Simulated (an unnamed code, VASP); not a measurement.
# InSb: VASP beside the unnamed code

File INCAR:

```
PREC = Accurate
ENCUT = 500
EDIFF = 1E-6
ISMEAR = 0
SIGMA = 0.1
LREAL = False
LASPH = True
NELM = 120
ALGO = Normal
ISIF = 2
LWAVE = False
LCHARG = False
GGA = CA
NBANDS = 26
GGA_COMPAT = False
```

Contents of KPOINTS:

```
Automatic mesh
0
Gamma
  4 4 4
```

POSCAR

```
InSb
1.0
    4.5321696610      0.0000000000      0.0000000000
    0.0000000000      6.4094558015      0.0000000000
    0.0000000000      0.0000000000      4.5958972947
In Sb
2 2
Direct
    0.0000000000      0.0000000000      0.0000000000
    0.5000000000      0.5000000000      0.5000000000
    0.0000000000      0.2500000000      0.5000000000
    0.5000000000      0.7500000000      0.0000000000
```

Input for the unnamed code:

```yaml
crystal:
  lattice:
    - [4.532169661, 0.0, 0.0]
    - [0.0, 6.4094558015, 0.0]
    - [0.0, 0.0, 4.5958972947]
  atoms:
    - { symbol: In, position: [0.0, 0.0, 0.0] }
    - { symbol: In, position: [0.5, 0.5, 0.5] }
    - { symbol: Sb, position: [0.0, 0.25, 0.5] }
    - { symbol: Sb, position: [0.5, 0.75, 0.0] }
basis:
  ecutwfc: 420
kpoints:
  mp_grid: { grid: [4, 4, 4] }
hamiltonian:
  xc: lda
  pseudopotentials: { kind: paw }
scf:
  occupations: { method: gaussian, width: 0.1 }
output:
  forces: true
  stress: true
  eigenvalues: true
```

Alike in both runs: task single point; functional LDA; k mesh 4 × 4 × 4; occupations gaussian, width 0.1 eV; no spin polarisation.

|  | VASP | unnamed code |
| --- | --- | --- |
| version | VASP 6.6.1 | unnamed code |
| potentials or method | VASP PAW LDA potentials, release 64 (In_d, Sb), cutoff 500 eV | scalar-relativistic, plane waves, PAW |
| valence electrons in the cell | 36 | 56 |

The unnamed code gave:

| Property | Result |
| --- | --- |
| gap on the k mesh at the Fermi level (eV) | none |
| pressure (GPa) | 0.4 |
| traceless stress, the component that is largest in VASP (GPa) | 0.87 |
| rms of the force components (eV/Å) | 0.066 |

Estimate VASP's values.

gap on the k mesh at the Fermi level (eV): none; pressure (GPa): 0.5; traceless stress, the component that is largest in VASP (GPa): 0.88; rms of the force components (eV/Å): 0.067.

LDA's correlation is that of Perdew and Zunger in VASP and of Perdew and Wang (1992) in the unnamed code. Atom by atom the forces differ by 0.001 eV/Å (rms over components). A gap of «none» marks a metal or a gap that the smearing closes. VASP's potentials hold 36 valence electrons a cell and the unnamed code's 56, so a difference there can come from the potentials and not from the codes.

Spin-orbit coupling is off throughout.

Run times:

- unnamed code: 0.94 s of wall time on 4 threads of an AMD EPYC 9R45 (Zen 5), started by `dft run input.yaml --threads 4 --pin off --max-ram 8192MiB --backend cpu --events-out ev --progress --plain --runs-dir out`.

Each run was timed once on a host shared with other jobs, which can slow it. A run may also have computed things that aren't shown. The unnamed code was a development build.
